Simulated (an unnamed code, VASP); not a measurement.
# One calculation of Cu, two programs

```xyz
5
Lattice="2.5665 0.0000 0.0000 0.0000 3.6295 0.0000 0.0000 0.0000 21.1329" Properties=species:S:1:pos:R:3 pbc="T T T"
Cu    0.0000    0.0000    8.0851
Cu    1.2832    1.8148    9.2496
Cu    0.0000    0.0000   10.5664
Cu    1.2832    1.8148   11.8833
Cu    0.0000    0.0000   13.0478
```

Alike in both runs: functional PBE; k mesh 16 × 11 × 1; occupations fermi-dirac, width 0.05 eV; no spin polarisation.

The unnamed code relaxed the structure, and its values are those at the end. VASP's run is a single point on that final structure, the one shown.

|  | VASP | unnamed code |
| --- | --- | --- |
| version | VASP 6.6.1 | unnamed code |
| potentials or method | VASP PAW PBE potentials, release 64 (Cu) | PAW with the unnamed code's default frozen-core files, scalar-relativistic |
| plane-wave cutoff (eV) | 520 | 420 |
| valence electrons in the cell | 55 | 95 |

The unnamed code gave:

| Item | Value |
| --- | --- |
| rms of the force components (eV/Å) | 0.003 |

**Question.** What did VASP give for the same quantities?

**Answer.** rms of the force components (eV/Å): 0.014.

VASP's potentials hold 55 valence electrons a cell and the unnamed code's 95, so a difference there can come from the potentials and not from the codes. The unnamed code's warnings: stress scf threshold loose.

Time and hardware:

- unnamed code: 89 s of wall time on 2 threads of an Intel Xeon 6975P-C (Granite Rapids), started by `dft run input.yaml --threads 2 --pin off --max-ram 4096MiB --backend cpu --events-out ev --progress --plain --runs-dir out`.

Each time is that of a single run on a host shared with other jobs, which can slow it. The unnamed code's time covers its whole relaxation, of 4 steps. The unnamed code was a development build.
